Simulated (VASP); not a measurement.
# Si (Imma) in VASP: single point with r2SCAN

Aim: the single point of Si with r2SCAN.

Everything below comes from runs of VASP 6.6.1. Logs are shortened: lines on timing, memory, paths and dates and some standing lists are left out, and cuts for length are marked.

**1. The cell of the first run**

The structure is orthorhombic, space group Imma (No. 74). The conventional cell has a = 4.624 Å, b = 4.743 Å, c = 2.659 Å, α = 90.00°, β = 90.00°, γ = 90.00°. Si (site symmetry mm2) has 10 Si at 2.41 to 3.10 Å within 3.2 Å.

**2. Single point, r2SCAN (strain -0.0250 x Voigt [1, 0, 0, 0, 0, 0])**

POSCAR

```
Si
1.0
   -2.3120879969      2.3713723045      1.3292653899
    2.3120879969     -2.3713723045      1.3292653899
    2.3120879969      2.3713723045     -1.3292653899
Si
2
Direct
    0.2500000000      0.7500000000      0.5000000000
    0.5000000000      0.5000000000      0.0000000000
```

INCAR.step1

```
PREC = Accurate
ENCUT = 520
ISMEAR = 0
SIGMA = 0.15
LREAL = False
LASPH = True
NELM = 100
NBANDS = 11
GGA = PE
ALGO = Normal
EDIFF = 1E-4
LWAVE = True
LCHARG = False
```

INCAR.step2

```
PREC = Accurate
ENCUT = 520
EDIFF = 1E-6
ISMEAR = 0
SIGMA = 0.15
LREAL = False
LASPH = True
NELM = 100
ALGO = Normal
ISIF = 2
LWAVE = False
LCHARG = True
METAGGA = R2SCAN
LMIXTAU = True
LELF = True
LVHAR = True
NBANDS = 11
ISTART = 1
```

KPOINTS

```
regular mesh
0
Gamma
  20 20 20
```

Potentials or basis: VASP PAW PBE potentials, release 64 (Si).

Command:

```console
cat potpaw_PBE.64/Si/POTCAR > POTCAR
cp INCAR.step1 INCAR
mpirun -np 1 vasp_std > vasp.out
cp INCAR.step2 INCAR
mpirun -np 1 vasp_std > vasp.out
```

OUTCAR:

```text
PREC = Accurate
   ENCUT = 520
   EDIFF = 1E-6
   ISMEAR = 0
   LREAL = False
   LASPH = True
   NELM = 100
   ISIF = 2
   METAGGA = R2SCAN
   ISTART = 1

 ion  position               nearest neighbor table
   1  0.250  0.750  0.500-   2 2.41   2 2.41   2 2.46   2 2.46   2 3.05   2 3.05   2 3.10   2 3.10

   2  0.500  0.500  0.000-   1 2.41   1 2.41   1 2.46   1 2.46   1 3.05   1 3.05   1 3.10   1 3.10

  LATTYP: Found a body centered orthorhombic cell.
 ALAT       =     2.6585307798
 B/A-ratio  =     1.7393727501
 C/A-ratio  =     1.7839720514

  Lattice vectors:

 A1 = (   2.3120879969,  -2.3713723045,   1.3292653899)
 A2 = (  -2.3120879969,  -2.3713723045,  -1.3292653899)
 A3 = (   2.3120879969,   2.3713723045,  -1.3292653899)

Analysis of symmetry for initial positions (statically):
=====================================================================
 Subroutine PRICEL returns:
 Original cell was already a primitive cell.

 Routine SETGRP: Setting up the symmetry group for a
 body centered orthorhombic supercell.

 Subroutine GETGRP returns: Found  8 space group operations
 (whereof  4 operations were pure point group operations)
 out of a pool of  8 trial point group operations.

The static configuration has the point symmetry C_2v.
 The point group associated with its full space group is D_2h.

Analysis of symmetry for dynamics (positions and initial velocities):
=====================================================================
 Subroutine PRICEL returns:
 Original cell was already a primitive cell.

 Routine SETGRP: Setting up the symmetry group for a
 body centered orthorhombic supercell.

 Subroutine GETGRP returns: Found  8 space group operations
 (whereof  4 operations were pure point group operations)
 out of a pool of  8 trial point group operations.

The dynamic configuration has the point symmetry C_2v.
 The point group associated with its full space group is D_2h.

 Subroutine INISYM returns: Found  8 space group operations
 (whereof  4 operations are pure point group operations),
 and found     1 'primitive' translations

----------------------------------------------------------------------------------------

                                     Primitive cell

  volume of cell :      29.1525

  direct lattice vectors                    reciprocal lattice vectors
    -2.312087997  2.371372304  1.329265390     0.000000000  0.210848376  0.376147610
     2.312087997 -2.371372304  1.329265390     0.216254745  0.000000000  0.376147610
     2.312087997  2.371372304 -1.329265390     0.216254745  0.210848376  0.000000000

  length of vectors
     3.568767853  3.568767853  3.568767853     0.431212317  0.433881481  0.302031708

  position of ions in fractional coordinates (direct lattice)
     0.250000000  0.750000000  0.500000000
     0.500000000  0.500000000  0.000000000

  ion indices of the primitive-cell ions
   primitive index   ion index
                 1           1
                 2           2

----------------------------------------------------------------------------------------

 KPOINTS: regular mesh

Automatic generation of k-mesh.
 Grid dimensions read from file:
 generate k-points for:   20   20   20

 Generating k-lattice:

  Cartesian coordinates                     Fractional coordinates (reciprocal lattice)
     0.000000000  0.010542419  0.018807381     0.050000000  0.000000000  0.000000000
     0.010812737  0.000000000  0.018807381     0.000000000  0.050000000  0.000000000
     0.010812737  0.010542419  0.000000000     0.000000000  0.000000000  0.050000000

  Length of vectors
     0.021560616  0.021694074  0.015101585

  Shift w.r.t. Gamma in fractional coordinates (k-lattice)
     0.000000000  0.000000000  0.000000000

 Subroutine IBZKPT returns following result:
 ===========================================

 Found   1166 irreducible k-points:

 Following reciprocal coordinates:
            Coordinates               Weight
  0.000000  0.000000  0.000000      1.000000
  0.050000  0.000000 -0.000000      4.000000
  0.100000 -0.000000  0.000000      4.000000
  0.150000  0.000000  0.000000      4.000000
  0.200000 -0.000000  0.000000      4.000000
  0.250000  0.000000 -0.000000      4.000000
[... 16 lines left out ...]
 -0.450000  0.050000 -0.000000      8.000000
 -0.400000  0.050000  0.000000      8.000000
 [... further k-points ...]
   k-points           NKPTS =   1166   k-points in BZ     NKDIM =   1166   number of bands    NBANDS=     11
   number of dos      NEDOS =    301   number of ions     NIONS =      2
   total plane-waves  NPLWV =  21952
   dimension x,y,z NGX =    28 NGY =   28 NGZ =   28
   dimension x,y,z NGXF=    56 NGYF=   56 NGZF=   56
   ions per type =               2
   NGX,Y,Z   is equivalent  to a cutoff of  13.04, 13.04, 13.04 a.u.
   NGXF,Y,Z  is equivalent  to a cutoff of  26.09, 26.09, 26.09 a.u.
 SYSTEM =  unknown system
   PREC   = accura    normal or accurate (medium, high low for compatibility)
   ISTART =      1    job   : 0-new  1-cont  2-samecut
   ICHARG =      0    charge: 1-file 2-atom 10-const
   ISPIN  =      1    spin polarized calculation?
   LNONCOLLINEAR =      F non collinear calculations
   LSORBIT =      F    spin-orbit coupling
   LASPH  =      T    aspherical Exc in radial PAW
   ENCUT  =  520.0 eV  38.22 Ry    6.18 a.u.   6.64  6.64  6.64*2*pi/ulx,y,z
   NELM   =    100;   NELMIN=  2; NELMDL=  0     # of ELM steps
   EDIFF  = 0.1E-05   stopping-criterion for ELM
   LREAL  =      F    real-space projection
   EDIFFG = 0.1E-04   stopping-criterion for IOM
   NSW    =      0    number of steps for IOM
   IBRION =     -1    ionic relax: 0-MD 1-quasi-New 2-CG
   NFREE  =      0    steps in history (QN), initial steepest desc. (CG)
   ISIF   =      2    stress and relaxation
   ISYM   =      2    0-nonsym 1-usesym 2-fastsym
   POTIM  = 0.5000    time-step for ionic-motion
   TEBEG  =    0.0;   TEEND  =   0.0 temperature during run
   PSTRESS=    0.0 pullay stress
   NELECT =       8.0000    total number of electrons
   NUPDOWN=      -1.0000    fix difference up-down
   EMIN   =  10.00;   EMAX   =-10.00  energy-range for DOS
   EFERMI =   0.00;   METHOD = LEGACY
   ISMEAR =     0;   SIGMA  =   0.15  broadening in eV -4-tet -1-fermi 0-gaus
   EFERMI_NEDOS =   21; number of points for ismear=-14 and -15
   IALGO  =     38    algorithm
   IMIX   =      4    mixing-type and parameters
     AMIX     =   0.40;   BMIX     =  1.00
     AMIX_MAG =   1.60;   BMIX_MAG =  1.00
  volume/ion in A,a.u.               =      14.58        98.37
  Fermi-wavevector in a.u.,A,eV,Ry     =   1.063848  2.010381 15.398699  1.131772
  Thomas-Fermi vector in A             =   2.199347
   LORBIT       =      0    0 simple, 1 ext, 2 COOP (PROOUT), +10 PAW based schemes
   METAGGA = R2SCAN    functional components
   LHFCALC =     F    Hartree Fock is set to
   AEXX    =    0.0000 exact exchange contribution
   IVDW    =     0    specifies the selected vdW correction
   LEPSILON=     F    determine dielectric tensor
   LRPA    =     F    only Hartree local field effects (RPA)
 non-spin polarized calculation
 Gauss-broadening in eV      SIGMA  =   0.15
  energy-cutoff  :      520.00
  volume of cell :       29.15
 maximum number of plane-waves:       800
   NGX = 13   NGY = 13   NGZ = 13

 number of electron       8.0000001 magnetization

 Free energy of the ion-electron system (eV)
  ---------------------------------------------------
  ext. energy  EPLUGINS =         0.00000000
  ---------------------------------------------------
  free energy    TOTEN  =       -16.64965492 eV

  energy without entropy =      -16.64225884  energy(sigma->0) =      -16.64595688

 E-fermi :   9.7535     XC(G=0): -11.6917

 val. band max:        9.7509522904   @ k =   0.4000   0.2000   0.0000
 cond. band min:       9.7551453814   @ k =   0.4500   0.3500   0.1000
 fundamental gap:      0.0041930911
 Fermi energy:         9.7534888509

 k-point     1 :       0.0000    0.0000    0.0000
  band No.  band energies     occupation
      1      -5.1735      2.00000
      2       6.8841      2.00000
      3       7.2926      2.00000
      4       8.3667      2.00000
      5      11.5257      0.00000
      6      17.6409      0.00000
      7      19.1902      0.00000
      8      19.4648      0.00000
      9      20.2606      0.00000
     10      20.5194      0.00000
     11      21.5499      0.00000

 k-point     2 :       0.0500    0.0000   -0.0000
  band No.  band energies     occupation
      1      -5.1027      2.00000
      2       6.8539      2.00000
      3       7.0636      2.00000
      4       8.7123      2.00000
      5      11.6838      0.00000
      6      17.1440      0.00000
      7      18.3211      0.00000
      8      19.1430      0.00000
      9      19.9885      0.00000
     10      20.8765      0.00000
     11      21.7470      0.00000

 k-point     3 :       0.1000   -0.0000    0.0000
  band No.  band energies     occupation
      1      -4.8903      2.00000
      2       6.7081      2.00000
      3       6.7832      2.00000
      4       9.4074      1.99890
      5      12.1342      0.00000
      6      16.0056      0.00000
      7      16.7424      0.00000
      8      18.5858      0.00000
      9      19.1099      0.00000
     10      20.0629      0.00000
     11      22.5257      0.00000

 k-point     4 :       0.1500    0.0000    0.0000
  band No.  band energies     occupation
      1      -4.5369      2.00000
      2       6.4261      2.00000
      3       6.7150      2.00000
      4      10.1974      0.00003
      5      12.8175      0.00000
      6      14.4462      0.00000
      7      15.3351      0.00000
      8      17.7255      0.00000
      9      17.8530      0.00000
     10      19.1387      0.00000
     11      22.6079      0.00000
[... 239 lines left out ...]
 k-point    22 :       0.5000    0.0500   -0.0000
  band No.  band energies     occupation
      1       0.7314      2.00000
      2       2.9708      2.00000
      3       6.6871      2.00000
      4       7.6241      2.00000
      5       9.1378      2.00000
      6      11.3757      0.00000
      7      14.1040      0.00000
      8      16.0524      0.00000
      9      19.4929      0.00000
     10      21.8265      0.00000
     11      22.4336      0.00000

 k-point    23 :      -0.4500    0.0500   -0.0000
  band No.  band energies     occupation
      1      -0.4189      2.00000
      2       4.3805      2.00000
      3       6.2620      2.00000
      4       7.4139      2.00000
      5       9.7749      0.84023
      6      11.9973      0.00000
      7      14.2694      0.00000
      8      16.0819      0.00000
      9      18.3786      0.00000
     10      20.4939      0.00000
     11      23.8086      0.00000

 k-point    24 :      -0.4000    0.0500    0.0000
  band No.  band energies     occupation
      1      -1.4765      2.00000
      2       5.5072      2.00000
      3       6.3254      2.00000
      4       7.1982      2.00000
      5      10.6094      0.00000
      6      12.8136      0.00000
      7      14.5646      0.00000
      8      15.7836      0.00000
      9      17.5739      0.00000
     10      19.0216      0.00000
     11      24.2045      0.00000

 [... further k-points ...]
[... 5 lines left out ...]
  --------------------------------------------------------------------------------------
  -------------------------------------------------------------------------------------
  Total        1.9586110      0.7074699      0.6120978      0.0000000      0.0000000      0.0000000
  in kB      107.6423034     38.8814781     33.6399734      0.0000000      0.0000000      0.0000000
  external PRESSURE =      60.0545850 kB  Pullay stress =       0.0000000 kB

 VOLUME and BASIS-vectors are now :
 -----------------------------------------------------------------------------
  energy-cutoff  :      520.00
  volume of cell :       29.15
      direct lattice vectors                 reciprocal lattice vectors
    -2.312087997  2.371372304  1.329265390     0.000000000  0.210848376  0.376147610
     2.312087997 -2.371372304  1.329265390     0.216254745  0.000000000  0.376147610
     2.312087997  2.371372304 -1.329265390     0.216254745  0.210848376  0.000000000

 POSITION                                       TOTAL-FORCE (eV/Angst)
 -----------------------------------------------------------------------------------
      2.31209     -0.00000      0.66463         0.000000     -0.000000     -0.124225
      0.00000      0.00000      1.32927        -0.000000      0.000000      0.124225
 -----------------------------------------------------------------------------------
    total drift:                                0.000000      0.000000      0.000000

  FREE ENERGIE OF THE ION-ELECTRON SYSTEM (eV)
  ---------------------------------------------------
  free  energy   TOTEN  =       -16.6496549195 eV

  energy  without entropy=      -16.6422588400  energy(sigma->0) =      -16.64595688
```

Run time: 15 min. Hardware: 1 thread of AMD EPYC 9R45 (Zen 5), shared host; peak memory 0.36 GiB.

What came out:

* Free energy: -16.6497 eV
* Pressure: 6.0 GPa
* Largest force: 0.124 eV/Å
* Band gap on the k mesh: zero (bands 4 and 5 overlap by 7.66 eV)

Forces in eV/Å, atoms in the order of the input:
```
Si   0.000  0.000 -0.124
Si   0.000  0.000  0.124
```

Caveat: the cell differs from its parent crystal (strain -0.0250 x Voigt [1, 0, 0, 0, 0, 0]); the stress differs along the axes, from 3 to 11 GPa; the PAW data sets were made with another functional, which shifts forces and pressure a little.
